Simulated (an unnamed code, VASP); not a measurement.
Two plane-wave programs on CsCl

```
Cs Cl
1.0
     0.00000    3.61618    3.61618
     3.61618    0.00000    3.61618
     3.61618    3.61618    0.00000
Cs Cl
1 1
Cartesian
  0.0000 0.0000 0.0000
  3.6162 3.6162 3.6162
```

Alike in both runs: task single point; functional PBE; k mesh 6 × 6 × 6; occupations gaussian, width 0.02 eV; no spin polarisation.

```csv
,VASP,unnamed code
version,VASP 6.6.1,unnamed code
potentials or method,"VASP PAW PBE potentials, release 64 (Cs_sv, Cl)","scalar-relativistic, plane waves, PAW"
plane-wave cutoff (eV),500,420
valence electrons in the cell,16,16
```

The unnamed code gave:

| Quantity | Value |
| --- | --- |
| gap on the k mesh at the Fermi level (eV) | 4.66 |
| least direct gap on the mesh (eV) | 4.66 |
| pressure (GPa) | -0.7 |

Estimate VASP's values.

gap on the k mesh at the Fermi level (eV): 4.65; least direct gap on the mesh (eV): 4.65; pressure (GPa): -0.7.

Spin-orbit coupling is off throughout.

Run times:

|  | VASP | unnamed code |
| --- | --- | --- |
| wall time | not given | 3.6 s |
| run on | 1 core | 1 thread |
| processor | Intel Xeon 8259CL | not recorded |
| launch command | `mpirun -np 1 vasp_std > vasp.out` | `dft run input.yaml --threads 1 --pin off --max-ram 1331MiB --backend cpu --events-out ev --progress --plain --runs-dir out` |

Each run was timed once on a shared host, so it is rough. A time includes anything else that the run computed. The unnamed code was a development build. These times show the scale of the cost.
